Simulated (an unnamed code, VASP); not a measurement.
Two plane-wave programs on Ir

```
Ir
1.0
     0.00000    1.90609    1.90609
     1.90609    0.00000    1.90609
     1.90609    1.90609    0.00000
Ir
1
Direct
  0.00000 0.00000 0.00000
```

Alike in both runs: task single point; functional LDA; k mesh 14 × 14 × 14; occupations fermi-dirac, width 0.1 eV; no spin polarisation.

|  | VASP | unnamed code |
| --- | --- | --- |
| version | VASP 6.6.1 | unnamed code |
| potentials or method | VASP PAW LDA potentials, release 64 (Ir), cutoff 520 eV | plane waves (500 eV) with PAW, scalar-relativistic |
| valence electrons in the cell | 9 | 17 |

The unnamed code gave:

```
pressure (GPa) : 0.0
```

Q: Which values does VASP return?

A: Pressure (GPa): 2.6.

LDA's correlation is that of Perdew and Zunger in VASP and of Perdew and Wang (1992) in the unnamed code. VASP's potentials hold 9 valence electrons a cell and the unnamed code's 17, so a difference there can come from the potentials and not from the codes.

Spin-orbit coupling is off throughout.

Run times:

- unnamed code: 0.95 s of wall time on 2 threads of an Arm Neoverse V2, started by `dft run input.yaml --threads 2 --pin off --max-ram 5120MiB --backend cpu --events-out ev --progress --plain --runs-dir out`.

Each run was timed once on a shared host, so it is rough. A run may also have computed things that aren't shown. The unnamed code was a development build.
